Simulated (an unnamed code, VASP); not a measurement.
**HfO2 in VASP and in the unnamed code**

```
Hf O
1.0
     3.61685    0.00000    0.00000
     1.80843    3.13228    0.00000
     1.80843    1.04409    2.95315
Hf O
1 2
Direct
  0.00000 0.00000 0.00000
  0.25000 0.25000 0.25000
  0.75000 0.75000 0.75000
```

Alike in both runs: task single point; functional HSE06; k mesh 4 × 4 × 4; no spin polarisation.

|  | VASP | unnamed code |
| --- | --- | --- |
| version | VASP 6.6.1 | unnamed code |
| potentials or method | VASP PAW PBE potentials, release 64 (Hf_pv, O), cutoff 520 eV | plane waves, PAW |
| occupations | gaussian, width 0.01 eV | fixed |
| valence electrons in the cell | 22 | 38 |

```tsv
	VASP	unnamed code	unnamed code less VASP
gap on the k mesh at the Fermi level (eV)	5.26	5.31	+0.053
```

VASP's potentials hold 22 valence electrons a cell and the unnamed code's 38, so a difference there can come from the potentials and not from the codes.

The k mesh is coarse, so the values compare programs but aren't converged. Neither program's run includes spin-orbit coupling.
